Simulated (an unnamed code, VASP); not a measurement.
# Lu12H: VASP beside the unnamed code

```
Lu H
1.0
     7.02000    0.00000    0.00000
    -5.26500    9.11925    0.00000
     0.00000    0.00000    5.56335
Lu H
12 1
Direct
  0.00079 0.00107 0.01386
  0.16918 0.22557 0.49721
  0.00015 0.33250 0.99691
  0.16351 0.55398 0.49687
  0.00145 0.66818 0.99682
  0.16745 0.88788 0.49787
  0.49950 0.99919 0.99654
  0.66571 0.22165 0.49661
  0.49979 0.33320 0.99671
  0.66856 0.55662 0.49650
  0.50039 0.66716 0.99616
  0.66265 0.88730 0.49737
  0.99950 0.00044 0.40247
```

Alike in both runs: functional PBE; k mesh 2 × 2 × 3; occupations fermi-dirac, width 0.15 eV; no spin polarisation.

The unnamed code relaxed the structure, and its values are those at the end. VASP's run is a single point on that final structure, the one shown.

|  | VASP | unnamed code |
| --- | --- | --- |
| version | VASP 6.6.1 | unnamed code |
| potentials or method | VASP PAW PBE potentials, release 64 (Lu, H) | scalar-relativistic, plane waves, PAW |
| plane-wave cutoff (eV) | 520 | 420 |
| valence electrons in the cell | 301 | 301 |

The unnamed code gave:

```
rms of the force components (eV/Å) : 0.009
```

Task: Estimate VASP's values.

Result: rms of the force components (eV/Å): 0.011.

The k mesh is coarse, so the values compare programs but aren't converged. Spin-orbit coupling is off throughout.

Run times:

- unnamed code: 41 s of wall time on 4 threads of an Intel Xeon Platinum 8488C (Sapphire Rapids), started by `dft run input.yaml --threads 4 --pin off --max-ram 10240MiB --backend cpu --events-out ev --progress --plain --runs-dir out`.

Each run was timed once on a host shared with other jobs, which can slow it. The unnamed code's time covers its whole relaxation, of 4 steps. The unnamed code was a development build.
